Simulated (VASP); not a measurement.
# MgCd2O3 (Cmmm) in VASP: further runs

Runs on MgCd2O3. Level: PBE. Tasks: single point, relaxation of cell and atoms.

Everything below comes from runs of VASP 6.6.1. Logs are shortened: lines on timing, memory, paths and dates and some standing lists are left out, and cuts for length are marked.

## (1) The cell of the first run

Symmetry: Cmmm, No. 65, orthorhombic system. The conventional cell has a = 5.640 Å, b = 9.048 Å, c = 3.914 Å, α = 90.00°, β = 90.00°, γ = 90.00°. Within 2.6 Å of Mg (site symmetry mmm) lie 2 O at 1.96 Å. Cd (site symmetry m2m) has 3 O at 2.25 to 2.64 Å and 2 Cd at 2.92 Å within 3.0 Å. O (site symmetry mmm) has 2 Mg at 1.96 Å and 2 Cd at 2.64 Å within 2.7 Å. Within 1.9 Å of O (site symmetry mm2) lie 1 O at 1.44 Å.

The cell was generated, and may not be a known phase.

## (2) Single point, PBE

INCAR

```
SYSTEM = MgCd2O3
PREC     = Accurate       ! precision mode
ENCUT    = 600            ! plane-wave cutoff, eV
EDIFF    = 1E-6           ! SCF threshold, eV
ISMEAR   = 0              ! smearing method
SIGMA    = 0.15           ! smearing width, eV
LREAL    = .FALSE.        ! projectors in reciprocal space
LASPH    = .TRUE.         ! aspherical terms in the spheres
NELM     = 120            ! most SCF steps
ALGO     = Normal         ! electronic algorithm
ISIF     = 2              ! what is computed and relaxed
LWAVE    = .FALSE.        ! write WAVECAR
LCHARG   = .TRUE.         ! write CHGCAR
GGA      = PE             ! functional
LELF     = .TRUE.         ! ELF
LVHAR    = .TRUE.       
NBANDS   = 31             ! bands
GGA_COMPAT= .FALSE.
```

KPOINTS

```
regular mesh
0
G
  3 3 3
  0 0 0
```

POSCAR

```
MgCd2O3
1.0
    2.8200041231     -4.5240171930      0.0000000000
    2.8200041231      4.5240171930      0.0000000000
    0.0000000000      0.0000000000      3.9142878745
Mg Cd O
1 2 3
Direct
    0.5000000000      0.5000000000      0.5000000000
    0.7920980533      0.2079019467      0.0000000000
    0.2079019467      0.7920980533      0.0000000000
    0.5000000000      0.5000000000      0.0000000000
    0.0000000000      0.0000000000      0.3159130112
    0.0000000000      0.0000000000      0.6840869888
```

Potentials or basis: VASP PAW PBE potentials, release 64 (Mg, Cd, O).

The run is started by

```sh
cat potpaw_PBE.64/Mg/POTCAR potpaw_PBE.64/Cd/POTCAR potpaw_PBE.64/O/POTCAR > POTCAR
mpirun -np 1 vasp_std > vasp.out
```

OUTCAR:

```text
SYSTEM = MgCd2O3
   PREC = Accurate
   ENCUT = 600
   EDIFF = 1E-6
   ISMEAR = 0
   LREAL = .FALSE.
   LASPH = .TRUE.
   NELM = 120
   ISIF = 2
   GGA = PE

 ion  position               nearest neighbor table
   1  0.500  0.500  0.500-   4 1.96   4 1.96   2 3.29   2 3.29   3 3.29   3 3.29
   2  0.792  0.208  0.000-   5 2.25   6 2.25   4 2.64   3 2.92   3 2.92   1 3.29   1 3.29   3 3.76

   3  0.208  0.792  0.000-   5 2.25   6 2.25   4 2.64   2 2.92   2 2.92   1 3.29   1 3.29   2 3.76

   4  0.500  0.500  0.000-   1 1.96   1 1.96   3 2.64   2 2.64
   5  0.000  0.000  0.316-   6 1.44   3 2.25   2 2.25
   6  0.000  0.000  0.684-   5 1.44   3 2.25   2 2.25

  LATTYP: Found a base centered orthorhombic cell.
 ALAT       =     5.6400082462
 B/A-ratio  =     1.6042590704
 C/A-ratio  =     0.6940216581

  Lattice vectors:

 A1 = (   2.8200041231,  -4.5240171930,   0.0000000000)
 A2 = (   2.8200041231,   4.5240171930,   0.0000000000)
 A3 = (   0.0000000000,   0.0000000000,   3.9142878745)

Analysis of symmetry for initial positions (statically):
=====================================================================
 Subroutine PRICEL returns:
 Original cell was already a primitive cell.

 Routine SETGRP: Setting up the symmetry group for a
 base centered orthorhombic supercell.

 Subroutine GETGRP returns: Found  8 space group operations
 (whereof  8 operations were pure point group operations)
 out of a pool of  8 trial point group operations.

The static configuration has the point symmetry D_2h.

Analysis of symmetry for dynamics (positions and initial velocities):
=====================================================================
 Subroutine PRICEL returns:
 Original cell was already a primitive cell.

 Routine SETGRP: Setting up the symmetry group for a
 base centered orthorhombic supercell.

 Subroutine GETGRP returns: Found  8 space group operations
 (whereof  8 operations were pure point group operations)
 out of a pool of  8 trial point group operations.

The dynamic configuration has the point symmetry D_2h.

 Subroutine INISYM returns: Found  8 space group operations
 (whereof  8 operations are pure point group operations),
 and found     1 'primitive' translations

----------------------------------------------------------------------------------------

                                     Primitive cell

  volume of cell :      99.8750

  direct lattice vectors                    reciprocal lattice vectors
     2.820004123 -4.524017193  0.000000000     0.177304705 -0.110521242  0.000000000
     2.820004123  4.524017193  0.000000000     0.177304705  0.110521242  0.000000000
     0.000000000  0.000000000  3.914287874     0.000000000  0.000000000  0.255474312

  length of vectors
     5.330961904  5.330961904  3.914287874     0.208930380  0.208930380  0.255474312

  position of ions in fractional coordinates (direct lattice)
     0.500000000  0.500000000  0.500000000
     0.792098053  0.207901947  0.000000000
     0.207901947  0.792098053  0.000000000
     0.500000000  0.500000000  0.000000000
     0.000000000  0.000000000  0.315913011
     0.000000000  0.000000000  0.684086989

  ion indices of the primitive-cell ions
   primitive index   ion index
                 1           1
                 2           2
                 3           3
                 4           4
                 5           5
                 6           6

----------------------------------------------------------------------------------------

 KPOINTS: regular mesh

Automatic generation of k-mesh.
 Grid dimensions read from file:
 generate k-points for:    3    3    3

 Generating k-lattice:

  Cartesian coordinates                     Fractional coordinates (reciprocal lattice)
     0.059101568 -0.036840414  0.000000000     0.333333333 -0.000000000  0.000000000
     0.059101568  0.036840414  0.000000000    -0.000000000  0.333333333  0.000000000
     0.000000000  0.000000000  0.085158104     0.000000000  0.000000000  0.333333333

  Length of vectors
     0.069643460  0.069643460  0.085158104

  Shift w.r.t. Gamma in fractional coordinates (k-lattice)
     0.000000000  0.000000000  0.000000000

 Subroutine IBZKPT returns following result:
 ===========================================

 Found      8 irreducible k-points:

 Following reciprocal coordinates:
            Coordinates               Weight
  0.000000  0.000000  0.000000      1.000000
  0.333333  0.000000  0.000000      4.000000
  0.333333  0.333333  0.000000      2.000000
 -0.333333  0.333333  0.000000      2.000000
  0.000000  0.000000  0.333333      2.000000
  0.333333  0.000000  0.333333      8.000000
  0.333333  0.333333  0.333333      4.000000
 -0.333333  0.333333  0.333333      4.000000
   k-points           NKPTS =      8   k-points in BZ     NKDIM =      8   number of bands    NBANDS=     31
   number of dos      NEDOS =    301   number of ions     NIONS =      6
   total plane-waves  NPLWV =  73728
   dimension x,y,z NGX =    48 NGY =   48 NGZ =   32
   dimension x,y,z NGXF=    96 NGYF=   96 NGZF=   64
   ions per type =               1   2   3
   NGX,Y,Z   is equivalent  to a cutoff of  14.97, 14.97, 13.59 a.u.
   NGXF,Y,Z  is equivalent  to a cutoff of  29.94, 29.94, 27.18 a.u.
 SYSTEM =  MgCd2O3
   PREC   = accura    normal or accurate (medium, high low for compatibility)
   ISTART =      0    job   : 0-new  1-cont  2-samecut
   ICHARG =      2    charge: 1-file 2-atom 10-const
   ISPIN  =      1    spin polarized calculation?
   LNONCOLLINEAR =      F non collinear calculations
   LSORBIT =      F    spin-orbit coupling
   LASPH  =      T    aspherical Exc in radial PAW
   ENCUT  =  600.0 eV  44.10 Ry    6.64 a.u.  10.65 10.65  7.82*2*pi/ulx,y,z
   NELM   =    120;   NELMIN=  2; NELMDL= -5     # of ELM steps
   EDIFF  = 0.1E-05   stopping-criterion for ELM
   LREAL  =      F    real-space projection
   EDIFFG = 0.1E-04   stopping-criterion for IOM
   NSW    =      0    number of steps for IOM
   IBRION =     -1    ionic relax: 0-MD 1-quasi-New 2-CG
   NFREE  =      0    steps in history (QN), initial steepest desc. (CG)
   ISIF   =      2    stress and relaxation
   ISYM   =      2    0-nonsym 1-usesym 2-fastsym
   POTIM  = 0.5000    time-step for ionic-motion
   TEBEG  =    0.0;   TEEND  =   0.0 temperature during run
   PSTRESS=    0.0 pullay stress
   NELECT =      44.0000    total number of electrons
   NUPDOWN=      -1.0000    fix difference up-down
   EMIN   =  10.00;   EMAX   =-10.00  energy-range for DOS
   EFERMI =   0.00;   METHOD = LEGACY
   ISMEAR =     0;   SIGMA  =   0.15  broadening in eV -4-tet -1-fermi 0-gaus
   EFERMI_NEDOS =   21; number of points for ismear=-14 and -15
   IALGO  =     38    algorithm
   IMIX   =      4    mixing-type and parameters
     AMIX     =   0.40;   BMIX     =  1.00
     AMIX_MAG =   1.60;   BMIX_MAG =  1.00
  volume/ion in A,a.u.               =      16.65       112.33
  Fermi-wavevector in a.u.,A,eV,Ry     =   1.245681  2.353996 21.112445  1.551721
  Thomas-Fermi vector in A             =   2.379892
   LORBIT       =      0    0 simple, 1 ext, 2 COOP (PROOUT), +10 PAW based schemes
   GGA     = PE    functional components
   LHFCALC =     F    Hartree Fock is set to
   AEXX    =    0.0000 exact exchange contribution
   IVDW    =     0    specifies the selected vdW correction
   LEPSILON=     F    determine dielectric tensor
   LRPA    =     F    only Hartree local field effects (RPA)
 non-spin polarized calculation
 Gauss-broadening in eV      SIGMA  =   0.15
  energy-cutoff  :      600.00
  volume of cell :       99.87
 maximum number of plane-waves:      3342
 NGX is ok and might be reduce to    42

 number of electron      43.9999998 magnetization

 Free energy of the ion-electron system (eV)
  ---------------------------------------------------
  ext. energy  EPLUGINS =         0.00000000
  ---------------------------------------------------
  free energy    TOTEN  =       -21.24258855 eV

  energy without entropy =      -21.21167133  energy(sigma->0) =      -21.22712994

 E-fermi :   1.8557     XC(G=0):  -9.6865

 val. band max:        1.8467483027   @ k =   0.3333   0.3333   0.3333
 cond. band min:       1.8631506701   @ k =   0.3333   0.3333   0.0000
 fundamental gap:      0.0164023674
 Fermi energy:         1.8557298727

 k-point     1 :       0.0000    0.0000    0.0000
  band No.  band energies     occupation
      1     -20.2254      2.00000
      2     -15.3735      2.00000
      3     -13.0270      2.00000
      4      -7.3364      2.00000
      5      -6.9589      2.00000
      6      -6.7081      2.00000
[... 23 lines left out ...]
     30      10.6175      0.00000
     31      11.2387      0.00000

 k-point     2 :       0.3333    0.0000    0.0000
  band No.  band energies     occupation
      1     -20.2214      2.00000
      2     -15.3767      2.00000
      3     -13.0291      2.00000
      4      -7.3435      2.00000
      5      -6.9982      2.00000
      6      -6.7070      2.00000
[... 23 lines left out ...]
     30      10.3996      0.00000
     31      10.4706      0.00000

 k-point     3 :       0.3333    0.3333    0.0000
  band No.  band energies     occupation
      1     -20.2195      2.00000
      2     -15.3737      2.00000
      3     -13.0317      2.00000
      4      -7.2707      2.00000
      5      -7.0769      2.00000
      6      -6.6555      2.00000
[... 23 lines left out ...]
     30      10.1332      0.00000
     31      10.2889      0.00000

 k-point     4 :      -0.3333    0.3333    0.0000
  band No.  band energies     occupation
      1     -20.2216      2.00000
      2     -15.3676      2.00000
      3     -13.0322      2.00000
      4      -7.3177      2.00000
      5      -7.1221      2.00000
      6      -6.7151      2.00000
[... 23 lines left out ...]
     30      10.9549      0.00000
     31      11.1787      0.00000

 k-point     5 :       0.0000    0.0000    0.3333
  band No.  band energies     occupation
      1     -20.0756      2.00000
      2     -15.3097      2.00000
      3     -13.7659      2.00000
      4      -7.0357      2.00000
      5      -6.8933      2.00000
      6      -6.7822      2.00000
[... 23 lines left out ...]
     30       9.0751      0.00000
     31       9.6253      0.00000

 k-point     6 :       0.3333    0.0000    0.3333
  band No.  band energies     occupation
      1     -20.0739      2.00000
      2     -15.2882      2.00000
      3     -13.7951      2.00000
      4      -6.9939      2.00000
      5      -6.8870      2.00000
      6      -6.7498      2.00000
[... 23 lines left out ...]
     30      10.0845      0.00000
     31      10.7350      0.00000

 k-point     7 :       0.3333    0.3333    0.3333
  band No.  band energies     occupation
      1     -20.0733      2.00000
      2     -15.2789      2.00000
      3     -13.8006      2.00000
      4      -7.0162      2.00000
      5      -6.8134      2.00000
      6      -6.7998      2.00000
[... 23 lines left out ...]
     30       9.7257      0.00000
     31      10.1869      0.00000

 k-point     8 :      -0.3333    0.3333    0.3333
  band No.  band energies     occupation
      1     -20.0744      2.00000
      2     -15.2891      2.00000
      3     -13.7819      2.00000
      4      -7.0897      2.00000
      5      -6.8339      2.00000
      6      -6.8272      2.00000
[... 23 lines left out ...]
     30       9.6774      0.00000
     31      10.2878      0.00000

------------------------ aborting loop because EDIFF is reached ----------------------------------------

  FORCE on cell =-STRESS in cart. coord.  units (eV):
  Direction    XX          YY          ZZ          XY          YZ          ZX
  --------------------------------------------------------------------------------------
  -------------------------------------------------------------------------------------
  Total       -0.2005708      0.2910541      0.0210363      0.0000000      0.0000000      0.0000000
  in kB       -3.2175222      4.6690396      0.3374609      0.0000000      0.0000000      0.0000000
  external PRESSURE =       0.5963261 kB  Pullay stress =       0.0000000 kB

 VOLUME and BASIS-vectors are now :
 -----------------------------------------------------------------------------
  energy-cutoff  :      600.00
  volume of cell :       99.87
      direct lattice vectors                 reciprocal lattice vectors
     2.820004123 -4.524017193  0.000000000     0.177304705 -0.110521242  0.000000000
     2.820004123  4.524017193  0.000000000     0.177304705  0.110521242  0.000000000
     0.000000000  0.000000000  3.914287874     0.000000000  0.000000000  0.255474312

 POSITION                                       TOTAL-FORCE (eV/Angst)
 -----------------------------------------------------------------------------------
      2.82000      0.00000      1.95714        -0.000000      0.000000      0.000000
      2.82000     -2.64291      0.00000        -0.000000      0.073423      0.000000
      2.82000      2.64291      0.00000        -0.000000     -0.073423      0.000000
      2.82000      0.00000      0.00000        -0.000000      0.000000      0.000000
      0.00000      0.00000      1.23657         0.000000      0.000000     -0.131598
      0.00000      0.00000      2.67771        -0.000000      0.000000      0.131598
 -----------------------------------------------------------------------------------
    total drift:                               -0.000000     -0.000000      0.000000

  FREE ENERGIE OF THE ION-ELECTRON SYSTEM (eV)
  ---------------------------------------------------
  free  energy   TOTEN  =       -21.2425885540 eV

  energy  without entropy=      -21.2116713335  energy(sigma->0) =      -21.22712994
```

Run time: 70 s. Hardware: 1 thread of Intel Xeon 8481C, shared host; peak memory 0.26 GiB.

What came out:

```yaml
Free_energy: -21.2426 eV
Pressure: 0.1 GPa
Largest_force: 0.132 eV/Å
Band_gap_on_the_k_mesh: 0.02 eV (least direct gap 0.29 eV)
```

Forces on the atoms (eV/Å):
```
Mg   0.000  0.000  0.000
Cd   0.000  0.073  0.000
Cd   0.000 -0.073  0.000
O    0.000  0.000  0.000
O    0.000  0.000 -0.132
O    0.000  0.000  0.132
```

Caveat: the k points lie up to 0.54 Å⁻¹ apart; semilocal functionals underestimate gaps, and a narrow one can read as zero. A k mesh can miss the band edges.

(Continued in part 2 of 2.)
